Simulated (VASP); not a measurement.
Wanted: the native input for a VASP 6.6.1 run.

```yaml
Task: single point
Functional: PBE
Dispersion: D3(BJ)
Potentials_or_basis: VASP PAW PBE potentials, release 64 (S, Sn_d)
Cutoff: 400 eV
k_mesh: 12 × 12 × 1
Occupations: gaussian, width 0.04 eV
Spin: no spin polarisation
Dipole_correction: yes
Further_INCAR_settings: ALGO = Normal; EDIFF = 1e-06; NBANDS = 20; NELMDL = -8
```

The structure of SnS2 lies in POSCAR:

```
SnS2
1.0
    3.6484476823      0.0000000000      0.0000000000
   -1.8242238411      3.1596483772      0.0000000000
    0.0000000000      0.0000000000     24.0600000000
S Sn
2 1
Direct
    0.3333333333      0.6666666667      0.3159078290
    0.6666666667      0.3333333333      0.4395902052
    0.0000000000      0.0000000000      0.3777760494
```

The input as run:

INCAR

```
SYSTEM = SnS2
ALGO = Normal
DIPOL = 0.5 0.5 0.378
EDIFF = 1E-6
ENCUT = 400
GGA = PE
GGA_COMPAT = .FALSE.
IDIPOL = 3
ISIF = 2
ISMEAR = 0
IVDW = 12
LASPH = .TRUE.
LCHARG = .FALSE.
LDIPOL = .TRUE.
LREAL = .FALSE.
LWAVE = .FALSE.
NBANDS = 20
NELM = 120
NELMDL = -8
PREC = Accurate
SIGMA = 0.04
```

KPOINTS

```
k-points
0
G
  12 12 1
  0 0 0
```

Potentials or basis: VASP PAW PBE potentials, release 64 (S, Sn_d).

Launch:

```sh
$ cat potpaw_PBE.64/S/POTCAR potpaw_PBE.64/Sn_d/POTCAR > POTCAR
$ mpirun -np 1 vasp_std > vasp.out
```

Results of the run:

```json
{"Largest force": "0.020 eV/Å", "Band gap on the k mesh": "1.57 eV (least direct gap 1.84 eV)", "Dispersion energy per atom": "-0.234 eV"}
```

Caveat: spin-orbit coupling is left out, which moves the levels of the heavy elements.

Run time: 2.2 min on 1 thread of Intel Xeon 8481C, on a shared host, peak memory 0.31 GiB.
